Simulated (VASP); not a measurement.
NbWS4:

```
CELL_PARAMETERS angstrom
3.25000 0.00000 0.00000
-1.62500 2.81458 0.00000
0.00000 0.00000 13.30000
ATOMIC_POSITIONS crystal
Nb 0.33333 0.66667 0.00000
W 0.66667 0.33333 0.50000
S 0.66667 0.33333 0.11800
S 0.66667 0.33333 0.88200
S 0.33333 0.66667 0.38200
S 0.33333 0.66667 0.61800
```

- Program: VASP 6.6.1
- Task: relaxation of cell and atoms
- Functional: PBE
- Potentials or basis: VASP PAW PBE potentials, release 64 (Nb_sv, W_sv, S)
- Cutoff: 500 eV
- k mesh: 4 × 4 × 1
- Occupations: gaussian, width 0.15 eV
- Spin: no spin polarisation

At the start: pressure 0.9 GPa; volume 20.28 Å³/atom.

**Question.** Where does the relaxation end?

**Answer.** Over 5 steps the energy falls by 5.5 meV/atom and the volume is 20.45 Å³/atom (+0.9 %); space group P-6m2 (No. 187, to 0.1 Å) before and after.

The path:
| step | energy change (eV) | largest force (eV/Å) | pressure (GPa) | volume (Å³) |
| --- | --- | --- | --- | --- |
| 1 | 0.0000 | 0.5597 | 0.92 | 121.66 |
| 2 | -0.0259 | 0.3112 | -1.35 | 123.72 |
| 3 | -0.0266 | 0.3333 | -1.04 | 123.42 |
| 4 | -0.0260 | 0.3474 | 1.16 | 121.96 |
| 5 | -0.0330 | 0.0123 | 0.01 | 122.70 |

Final structure:
```
Nb W S
1.0
     3.25956    0.00000    0.00000
    -1.62978    2.82286    0.00000
     0.00000    0.00000   13.33506
Nb W S
1 1 4
Cartesian
  0.0000 1.8819 0.0000
  1.6298 0.9410 6.6675
  1.6298 0.9410 1.6015
  1.6298 0.9410 11.7335
  0.0000 1.8819 5.1253
  0.0000 1.8819 8.2097
```

Caveat: the k points lie up to 0.56 Å⁻¹ apart in the final cell, too coarse for converged energies and pressures of a metal; this functional lacks dispersion, which binds layers or chains, so the pressure and a relaxed spacing across them are unreliable; an odd number of electrons without spin polarisation forces a metal; a magnetic or distorted state may lie lower.

Run time: the PBE cell relaxation behind this (6 atoms in its input) took 98 s (wall time) on one MPI rank of Intel Xeon 8481C. Launch command: `mpirun -np 1 vasp_std > vasp.out`. The host was shared with other jobs.
